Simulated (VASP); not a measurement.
A run of VASP 6.6.1 is set up as follows.

Contents of POSCAR:

```
TlBi
1.0
    3.9917090000      0.0000000000      0.0000000000
    0.0000000000      3.9917090000      0.0000000000
    0.0000000000      0.0000000000      3.9917090000
Tl Bi
1 1
Direct
    0.0000000000      0.0000000000     -0.0050103853
    0.5000000000      0.5000000000      0.5000000000
```

INCAR.step1

```
SYSTEM = TlBi
ALGO = Normal
EDIFF = 1E-5
ENCUT = 550
GGA = PE
GGA_COMPAT = .FALSE.
ISMEAR = -1
LASPH = .TRUE.
LCHARG = .FALSE.
LREAL = .FALSE.
LWAVE = .TRUE.
NBANDS = 21
NELM = 120
PREC = Accurate
SIGMA = 0.1
```

INCAR.step2

```
SYSTEM = TlBi
ALGO = Normal
EDIFF = 1E-6
ENCUT = 550
GGA_COMPAT = .FALSE.
ISIF = 2
ISMEAR = -1
ISTART = 1
LASPH = .TRUE.
LCHARG = .FALSE.
LMIXTAU = .TRUE.
LREAL = .FALSE.
LWAVE = .FALSE.
METAGGA = R2SCAN
NBANDS = 21
NELM = 120
PREC = Accurate
SIGMA = 0.1
```

Contents of KPOINTS:

```
k-points
0
G
  5 5 5
  0 0 0
```

Potentials or basis: VASP PAW PBE potentials, release 64 (Tl_d, Bi_d).

Run with:

```bash
$ cat potpaw_PBE.64/Tl_d/POTCAR potpaw_PBE.64/Bi_d/POTCAR > POTCAR
$ cp INCAR.step1 INCAR
$ mpirun -np 1 vasp_std > vasp.out
$ cp INCAR.step2 INCAR
$ mpirun -np 1 vasp_std > vasp.out
```

**Question.** Estimate the pressure.

**Answer.** -0.7 GPa.

**Question.** Estimate the largest force.

**Answer.** 0.020 eV/Å.

Forces on the atoms (eV/Å):
```
Tl   0.000  0.000  0.020
Bi   0.000  0.000 -0.020
```

Caveat: the PAW data sets were made with another functional, which shifts forces and pressure a little.

Run time: the r2SCAN single point behind this (2 atoms in its input) took 56 s (wall time) on one MPI rank of Intel Xeon (Emerald Rapids). The host was shared with other jobs.
